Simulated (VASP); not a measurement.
Input of a VASP 6.6.1 run:

The input POSCAR:

```
Ru
1.0
    2.7058000000      0.0000000000      0.0000000000
   -1.3529000000      2.3432900000      0.0000000000
    0.0000000000      0.0000000000      4.2819000000
Ru
2
Direct
    0.3333333333      0.6666666667      0.2500000000
    0.6666666667      0.3333333333      0.7500000000
```

INCAR.step1

```
SYSTEM = Ru
PREC = Accurate
ENCUT = 550
ISMEAR = 1
SIGMA = 0.25
LREAL = .FALSE.
LASPH = .TRUE.
NELM = 120
NBANDS = 21
GGA = PE
ALGO = Normal
EDIFF = 1E-5
LWAVE = .TRUE.
LCHARG = .FALSE.
GGA_COMPAT = .FALSE.
```

INCAR.step2

```
SYSTEM = Ru
PREC = Accurate
ENCUT = 550
EDIFF = 1E-6
ISMEAR = 1
SIGMA = 0.25
LREAL = .FALSE.
LASPH = .TRUE.
NELM = 120
ALGO = Normal
ISIF = 2
LWAVE = .FALSE.
LCHARG = .FALSE.
METAGGA = R2SCAN
LMIXTAU = .TRUE.
NBANDS = 21
ISTART = 1
GGA_COMPAT = .FALSE.
```

The input KPOINTS:

```
Automatic mesh
0
G
  12 12 7
  0 0 0
```

Potentials or basis: VASP PAW PBE potentials, release 64 (Ru_pv).

Launch:

```sh
$ cat potpaw_PBE.64/Ru_pv/POTCAR > POTCAR
$ cp INCAR.step1 INCAR
$ mpirun -np 1 vasp_std > vasp.out
$ cp INCAR.step2 INCAR
$ mpirun -np 1 vasp_std > vasp.out
```

Task: Predict the band gap on the k mesh.

Result: Zero (bands 14 and 15 overlap by 3.09 eV).

Task: What does it give for the pressure?

Result: -0.8 GPa.

Stress tensor (GPa, compression positive):
```
-0.69  0.00  0.00
 0.00 -0.69  0.00
 0.00  0.00 -0.86
```

Caveat: the PAW data sets were made with another functional, which shifts forces and pressure a little.

The r2SCAN single point behind this (2 atoms in its input) needed 2 min of wall time on one MPI rank of Intel Xeon 8481C. The host was shared with other jobs, which can slow a run.
